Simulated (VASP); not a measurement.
# GaN in VASP: single point with PBE+D3(BJ)

Aim: the single point of GaN with PBE+D3(BJ).

Everything below comes from runs of VASP 6.6.1. Logs are shortened: lines on timing, memory, paths and dates and some standing lists are left out, and cuts for length are marked.

## Step 1: The cell of the first run

The cell holds a slab with vacuum, 2 atoms: a = 3.233 Å, b = 3.233 Å, c = 22.780 Å, α = 90.00°, β = 90.00°, γ = 120.00°.

## Step 2: Single point, PBE+D3(BJ)

The input, INCAR:

```
SYSTEM = GaN
ALGO = Normal ; DIPOL = 0.5 0.5 0.330
EDIFF = 1E-6 ; ENCUT = 520
GGA = PE ; GGA_COMPAT = .False.
IDIPOL = 3 ; ISIF = 2
ISMEAR = 0 ; IVDW = 12
LASPH = .True. ; LCHARG = .True.
LDIPOL = .True. ; LELF = .True.
LREAL = .False. ; LVACPOTAV = .True.
LVHAR = .True. ; LWAVE = .False.
NBANDS = 16 ; NELM = 120
NELMDL = -8 ; PREC = Accurate
SIGMA = 0.04
```

The input, KPOINTS:

```
k-points
0
Gamma
  12 12 1
  0 0 0
```

The input, POSCAR:

```
GaN
1.0
    3.2334073442      0.0000000000      0.0000000000
   -1.6167036721      2.8002129009      0.0000000000
    0.0000000000      0.0000000000     22.7800000000
Ga N
1 1
Direct
    0.3333333333      0.6666666667      0.3298925232
    0.6666666667      0.3333333333      0.3298281084
```

Potentials or basis: VASP PAW PBE potentials, release 64 (Ga_d, N).

Started as:

```bash
cat potpaw_PBE.64/Ga_d/POTCAR potpaw_PBE.64/N/POTCAR > POTCAR
mpirun -np 1 vasp_std > vasp.out
```

OUTCAR:

```text
SYSTEM = GaN
   EDIFF = 1E-6
   ENCUT = 520
   GGA = PE
   ISIF = 2
   ISMEAR = 0
   IVDW = 12
   LASPH = .True.
   LREAL = .False.
   NELM = 120
   NELMDL = -8
   PREC = Accurate
 IVDW          = 12

 ion  position               nearest neighbor table
   1  0.333  0.667  0.330-   2 1.87   2 1.87   2 1.87
   2  0.667  0.333  0.330-   1 1.87   1 1.87   1 1.87

  LATTYP: Found a hexagonal cell.
 ALAT       =     3.2334073442
 C/A-ratio  =     7.0451995604

  Lattice vectors:

 A1 = (   3.2334073442,   0.0000000000,   0.0000000000)
 A2 = (  -1.6167036721,   2.8002129009,   0.0000000000)
 A3 = (   0.0000000000,   0.0000000000,  22.7800000000)

Analysis of symmetry for initial positions (statically):
=====================================================================
 Subroutine PRICEL returns:
 Original cell was already a primitive cell.

 Routine SETGRP: Setting up the symmetry group for a
 hexagonal supercell.

 Subroutine GETGRP returns: Found  6 space group operations
 (whereof  6 operations were pure point group operations)
 out of a pool of 24 trial point group operations.

The static configuration has the point symmetry C_3v.

Analysis of symmetry for dynamics (positions and initial velocities):
=====================================================================
 Subroutine PRICEL returns:
 Original cell was already a primitive cell.

 Routine SETGRP: Setting up the symmetry group for a
 hexagonal supercell.

 Subroutine GETGRP returns: Found  6 space group operations
 (whereof  6 operations were pure point group operations)
 out of a pool of 24 trial point group operations.

The dynamic configuration has the point symmetry C_3v.

 Subroutine INISYM returns: Found  6 space group operations
 (whereof  6 operations are pure point group operations),
 and found     1 'primitive' translations

----------------------------------------------------------------------------------------

                                     Primitive cell

  volume of cell :     206.2553

  direct lattice vectors                    reciprocal lattice vectors
     3.233407344  0.000000000  0.000000000     0.309271271  0.178557852  0.000000000
    -1.616703672  2.800212901  0.000000000     0.000000000  0.357115703  0.000000000
     0.000000000  0.000000000 22.780000000     0.000000000  0.000000000  0.043898156

  length of vectors
     3.233407344  3.233407344 22.780000000     0.357115703  0.357115703  0.043898156

  position of ions in fractional coordinates (direct lattice)
     0.333333333  0.666666667  0.329892523
     0.666666667  0.333333333  0.329828108

  ion indices of the primitive-cell ions
   primitive index   ion index
                 1           1
                 2           2

----------------------------------------------------------------------------------------

 KPOINTS: k-points

Automatic generation of k-mesh.
 Grid dimensions read from file:
 generate k-points for:   12   12    1

 Generating k-lattice:

  Cartesian coordinates                     Fractional coordinates (reciprocal lattice)
     0.025772606  0.014879821  0.000000000     0.083333333  0.000000000  0.000000000
     0.000000000  0.029759642  0.000000000     0.000000000  0.083333333  0.000000000
     0.000000000  0.000000000  0.043898156     0.000000000  0.000000000  1.000000000

  Length of vectors
     0.029759642  0.029759642  0.043898156

  Shift w.r.t. Gamma in fractional coordinates (k-lattice)
     0.000000000  0.000000000  0.000000000

 Subroutine IBZKPT returns following result:
 ===========================================

 Found     19 irreducible k-points:

 Following reciprocal coordinates:
            Coordinates               Weight
  0.000000  0.000000  0.000000      1.000000
  0.083333 -0.000000  0.000000      6.000000
  0.166667  0.000000  0.000000      6.000000
  0.250000  0.000000  0.000000      6.000000
  0.333333 -0.000000  0.000000      6.000000
  0.416667 -0.000000  0.000000      6.000000
[... 11 lines left out ...]
  0.333333  0.250000  0.000000     12.000000
  0.333333  0.333333  0.000000      2.000000
   k-points           NKPTS =     19   k-points in BZ     NKDIM =     19   number of bands    NBANDS=     16
   number of dos      NEDOS =    301   number of ions     NIONS =      2
   total plane-waves  NPLWV = 103680
   dimension x,y,z NGX =    24 NGY =   24 NGZ =  180
   dimension x,y,z NGXF=    48 NGYF=   48 NGZF=  360
   ions per type =               1   1
   NGX,Y,Z   is equivalent  to a cutoff of  12.34, 12.34, 13.14 a.u.
   NGXF,Y,Z  is equivalent  to a cutoff of  24.68, 24.68, 26.27 a.u.
 SYSTEM =  GaN
   PREC   = accura    normal or accurate (medium, high low for compatibility)
   ISTART =      0    job   : 0-new  1-cont  2-samecut
   ICHARG =      2    charge: 1-file 2-atom 10-const
   ISPIN  =      1    spin polarized calculation?
   LNONCOLLINEAR =      F non collinear calculations
   LSORBIT =      F    spin-orbit coupling
   LASPH  =      T    aspherical Exc in radial PAW
   ENCUT  =  520.0 eV  38.22 Ry    6.18 a.u.   6.01  6.01 42.36*2*pi/ulx,y,z
   NELM   =    120;   NELMIN=  2; NELMDL= -8     # of ELM steps
   EDIFF  = 0.1E-05   stopping-criterion for ELM
   LREAL  =      F    real-space projection
   EDIFFG = 0.1E-04   stopping-criterion for IOM
   NSW    =      0    number of steps for IOM
   IBRION =     -1    ionic relax: 0-MD 1-quasi-New 2-CG
   NFREE  =      0    steps in history (QN), initial steepest desc. (CG)
   ISIF   =      2    stress and relaxation
   ISYM   =      2    0-nonsym 1-usesym 2-fastsym
   POTIM  = 0.5000    time-step for ionic-motion
   TEBEG  =    0.0;   TEEND  =   0.0 temperature during run
   PSTRESS=    0.0 pullay stress
   NELECT =      18.0000    total number of electrons
   NUPDOWN=      -1.0000    fix difference up-down
   EMIN   =  10.00;   EMAX   =-10.00  energy-range for DOS
   EFERMI =   0.00;   METHOD = LEGACY
   ISMEAR =     0;   SIGMA  =   0.04  broadening in eV -4-tet -1-fermi 0-gaus
   EFERMI_NEDOS =   21; number of points for ismear=-14 and -15
   IALGO  =     38    algorithm
   IMIX   =      4    mixing-type and parameters
     AMIX     =   0.40;   BMIX     =  1.00
     AMIX_MAG =   1.60;   BMIX_MAG =  1.00
  volume/ion in A,a.u.               =     103.13       695.94
  Fermi-wavevector in a.u.,A,eV,Ry     =   0.726157  1.372238  7.174409  0.527304
  Thomas-Fermi vector in A             =   1.817060
   LORBIT       =      0    0 simple, 1 ext, 2 COOP (PROOUT), +10 PAW based schemes
   GGA     = PE    functional components
   LHFCALC =     F    Hartree Fock is set to
   AEXX    =    0.0000 exact exchange contribution
   IVDW    =    12    specifies the selected vdW correction
   LEPSILON=     F    determine dielectric tensor
   LRPA    =     F    only Hartree local field effects (RPA)
 non-spin polarized calculation
 Gauss-broadening in eV      SIGMA  =   0.04
  energy-cutoff  :      520.00
  volume of cell :      206.26
 maximum number of plane-waves:      5634
   NGX = 13   NGY = 13   NGZ = 85

 dipolmoment           0.000000      0.000000      0.000014 electrons x Angstroem

 number of electron      17.9999991 magnetization

 dipolmoment           0.000000      0.000000     -0.000424 electrons x Angstroem

 Free energy of the ion-electron system (eV)
  ---------------------------------------------------
  ext. energy  EPLUGINS =         0.00000000
  ---------------------------------------------------
  free energy    TOTEN  =       -11.44954340 eV

  energy without entropy =      -11.44954340  energy(sigma->0) =      -11.44954340

 E-fermi :  -3.9973     XC(G=0):  -1.9190

 val. band max:       -4.1638374088   @ k =   0.3333   0.3333   0.0000
 cond. band min:      -2.1287068154   @ k =   0.0000   0.0000   0.0000
 fundamental gap:      2.0351305934
 Fermi energy:        -3.9972856900

 k-point     1 :       0.0000    0.0000    0.0000
  band No.  band energies     occupation
      1     -19.3525      2.00000
      2     -17.5534      2.00000
      3     -17.5534      2.00000
      4     -17.3421      2.00000
      5     -17.3421      2.00000
      6     -16.6560      2.00000
[... 8 lines left out ...]
     15       2.6326      0.00000
     16       2.9636      0.00000

 k-point     2 :       0.0833   -0.0000    0.0000
  band No.  band energies     occupation
      1     -19.3026      2.00000
      2     -17.5580      2.00000
      3     -17.5351      2.00000
      4     -17.3499      2.00000
      5     -17.3432      2.00000
      6     -16.6171      2.00000
[... 8 lines left out ...]
     15       2.7809      0.00000
     16       3.0363      0.00000

 k-point     3 :       0.1667    0.0000    0.0000
  band No.  band energies     occupation
      1     -19.1708      2.00000
      2     -17.5645      2.00000
      3     -17.4845      2.00000
      4     -17.3710      2.00000
      5     -17.3464      2.00000
      6     -16.4954      2.00000
[... 8 lines left out ...]
     15       3.2021      0.00000
     16       3.2443      0.00000

 k-point     4 :       0.2500    0.0000    0.0000
  band No.  band energies     occupation
      1     -19.0061      2.00000
      2     -17.5587      2.00000
      3     -17.4135      2.00000
      4     -17.3993      2.00000
      5     -17.3507      2.00000
      6     -16.2778      2.00000
[... 8 lines left out ...]
     15       3.6187      0.00000
     16       3.7612      0.00000

 k-point     5 :       0.3333   -0.0000    0.0000
  band No.  band energies     occupation
      1     -18.8669      2.00000
      2     -17.5361      2.00000
      3     -17.4268      2.00000
      4     -17.3550      2.00000
      5     -17.3404      2.00000
      6     -15.9656      2.00000
[... 8 lines left out ...]
     15       4.2868      0.00000
     16       4.3286      0.00000

 k-point     6 :       0.4167   -0.0000    0.0000
  band No.  band energies     occupation
      1     -18.7851      2.00000
      2     -17.5103      2.00000
      3     -17.4466      2.00000
      4     -17.3581      2.00000
      5     -17.2854      2.00000
      6     -15.6375      2.00000
[... 8 lines left out ...]
     15       5.1070      0.00000
     16       5.2273      0.00000

 k-point     7 :       0.5000    0.0000    0.0000
  band No.  band energies     occupation
      1     -18.7596      2.00000
      2     -17.4994      2.00000
      3     -17.4537      2.00000
      4     -17.3593      2.00000
      5     -17.2650      2.00000
      6     -15.4846      2.00000
[... 8 lines left out ...]
     15       5.9444      0.00000
     16       5.9594      0.00000

 k-point     8 :       0.0833    0.0833    0.0000
  band No.  band energies     occupation
      1     -19.2117      2.00000
      2     -17.5650      2.00000
      3     -17.4994      2.00000
      4     -17.3641      2.00000
      5     -17.3457      2.00000
      6     -16.5365      2.00000
[... 8 lines left out ...]
     15       3.0714      0.00000
     16       3.1761      0.00000

 k-point     9 :       0.1667    0.0833    0.0000
  band No.  band energies     occupation
      1     -19.0631      2.00000
      2     -17.5684      2.00000
      3     -17.4367      2.00000
      4     -17.3879      2.00000
      5     -17.3503      2.00000
      6     -16.3645      2.00000
[... 8 lines left out ...]
     15       3.4632      0.00000
     16       3.6061      0.00000
[... 77 lines left out ...]
 k-point    14 :       0.2500    0.1667    0.0000
  band No.  band energies     occupation
      1     -18.8116      2.00000
      2     -17.5577      2.00000
      3     -17.4280      2.00000
      4     -17.3653      2.00000
      5     -17.3162      2.00000
      6     -15.8025      2.00000
[... 8 lines left out ...]
     15       4.5330      0.00000
     16       4.6312      0.00000

 k-point    15 :       0.3333    0.1667    0.0000
  band No.  band energies     occupation
      1     -18.7396      2.00000
      2     -17.5399      2.00000
      3     -17.4416      2.00000
      4     -17.3714      2.00000
      5     -17.2812      2.00000
      6     -15.4753      2.00000
[... 8 lines left out ...]
     15       5.3775      0.00000
     16       5.4891      0.00000

 k-point    16 :       0.4167    0.1667    0.0000
  band No.  band energies     occupation
      1     -18.7163      2.00000
      2     -17.5312      2.00000
      3     -17.4465      2.00000
      4     -17.3737      2.00000
      5     -17.2697      2.00000
      6     -15.3285      2.00000
[... 8 lines left out ...]
     15       6.2799      0.00000
     16       6.3208      0.00000

 k-point    17 :       0.2500    0.2500    0.0000
  band No.  band energies     occupation
      1     -18.7326      2.00000
      2     -17.5545      2.00000
      3     -17.4365      2.00000
      4     -17.3765      2.00000
      5     -17.2855      2.00000
      6     -15.4724      2.00000
[... 8 lines left out ...]
     15       5.2690      0.00000
     16       5.3933      0.00000

 k-point    18 :       0.3333    0.2500    0.0000
  band No.  band energies     occupation
      1     -18.6907      2.00000
      2     -17.5491      2.00000
      3     -17.4400      2.00000
      4     -17.3843      2.00000
      5     -17.2734      2.00000
      6     -15.2357      2.00000
[... 8 lines left out ...]
     15       6.1556      0.00000
     16       6.2755      0.00000

 k-point    19 :       0.3333    0.3333    0.0000
  band No.  band energies     occupation
      1     -18.6724      2.00000
      2     -17.5528      2.00000
      3     -17.4376      2.00000
      4     -17.3908      2.00000
      5     -17.2726      2.00000
      6     -15.1392      2.00000
[... 8 lines left out ...]
     15       6.8783      0.00000
     16       7.2386      0.00000

------------------------ aborting loop because EDIFF is reached ----------------------------------------

 Edisp (eV)   -0.17396

 E8    (eV) :    -0.0739

  FORCE on cell =-STRESS in cart. coord.  units (eV):
  Direction    XX          YY          ZZ          XY          YZ          ZX
  --------------------------------------------------------------------------------------
  -------------------------------------------------------------------------------------
  Total      -0.93149    -0.93149    -0.01207     0.00000     0.00000    -0.00000
  in kB      -7.23576    -7.23576    -0.09377     0.00000     0.00000    -0.00000
  external pressure =       -4.86 kB  Pullay stress =        0.00 kB

 VOLUME and BASIS-vectors are now :
 -----------------------------------------------------------------------------
  energy-cutoff  :      520.00
  volume of cell :      206.26
      direct lattice vectors                 reciprocal lattice vectors
     3.233407344  0.000000000  0.000000000     0.309271271  0.178557852  0.000000000
    -1.616703672  2.800212901  0.000000000     0.000000000  0.357115703  0.000000000
     0.000000000  0.000000000 22.780000000     0.000000000  0.000000000  0.043898156

 POSITION                                       TOTAL-FORCE (eV/Angst)
 -----------------------------------------------------------------------------------
     -0.00000      1.86681      7.51495         0.000000     -0.000000     -0.004938
      1.61670      0.93340      7.51348        -0.000000      0.000000      0.004938
 -----------------------------------------------------------------------------------
    total drift:                                0.000006     -0.000003      0.001113

  FREE ENERGIE OF THE ION-ELECTRON SYSTEM (eV)
  ---------------------------------------------------
  free  energy   TOTEN  =       -11.6235051391 eV

  energy  without entropy=      -11.6235051391  energy(sigma->0) =      -11.62350514

 vacuum level on the upper side and lower side of the slab         1.137         1.145
```

Wall time 1.7 min (1 thread of Intel Xeon 8481C, shared host); peak memory 0.33 GiB.

What came out:

```
Free energy                : -11.6235 eV
Largest force              : 0.005 eV/Å
Band gap on the k mesh     : 2.04 eV (least direct gap 2.39 eV)
Dispersion energy per atom : -0.087 eV
```

Forces in eV/Å, atoms in the order of the input:
```
Ga   0.000  0.000 -0.005
N    0.000  0.000  0.005
```
